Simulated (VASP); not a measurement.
Write the native input for VASP 6.6.1 that does the following.

```
Task                   : single point
Functional             : PBE
Dispersion             : D3(BJ)
Potentials or basis    : VASP PAW PBE potentials, release 64 (Cu)
Cutoff                 : 520 eV
k mesh                 : 4 × 4 × 1
Occupations            : gaussian, width 0.1 eV
Spin                   : no spin polarisation
Dipole correction      : yes
Further INCAR settings : ALGO = Normal; EDIFF = 1e-06; NBANDS = 78; NELMDL = -8
```

The structure of Cu lies in POSCAR:

```
Cu
1.0
    5.0393684366      0.0000000000      0.0000000000
   -2.5196842183      4.3642210851      0.0000000000
    0.0000000000      0.0000000000     24.3237270985
Cu
12
Direct
    0.3333333333      0.1666666667      0.3288969641
    0.3333333333      0.6666666667      0.3288969641
    0.8333333333      0.1666666667      0.3288969641
    0.8333333333      0.6666666667      0.3288969641
    0.6680179657      0.3339148631      0.4156465480
    0.6662821191      0.8330515994      0.4156053474
    0.1697178072      0.3327363314      0.4143207662
    0.1696993715      0.8367815281      0.4143142024
   -0.0032373813      0.4982259338      0.4978222215
   -0.0074380826     -0.0038784433      0.4978191251
    0.5160046102      0.4952136110      0.5030801254
    0.5159709437      0.0204407714      0.5030670476
```

One way to write it, as run:

INCAR

```
SYSTEM = Cu
PREC = Accurate
ENCUT = 520
EDIFF = 1E-6
ISMEAR = 0
SIGMA = 0.1
LREAL = .FALSE.
LASPH = .TRUE.
NELM = 120
ALGO = Normal
ISIF = 2
LWAVE = .FALSE.
LCHARG = .FALSE.
LDIPOL = .TRUE.
IDIPOL = 3
DIPOL = 0.5 0.5 0.415
GGA = PE
IVDW = 12
NBANDS = 78
GGA_COMPAT = .FALSE.
NELMDL = -8
```

KPOINTS

```
Automatic mesh
0
G
  4 4 1
  0 0 0
```

Potentials or basis: VASP PAW PBE potentials, release 64 (Cu).

The run is started by

```bash
$ cat potpaw_PBE.64/Cu/POTCAR > POTCAR
$ mpirun -np 1 vasp_std > vasp.out
```

Results of the run:

The largest force is 0.956 eV/Å, the band gap on the k mesh is zero (bands 66 and 67 overlap by 0.11 eV) and the dispersion energy per atom is -0.393 eV.

Run time: 24 min on 1 thread of Oxide Virtual Turin-like Processor (shared host), peak memory 0.75 GiB.
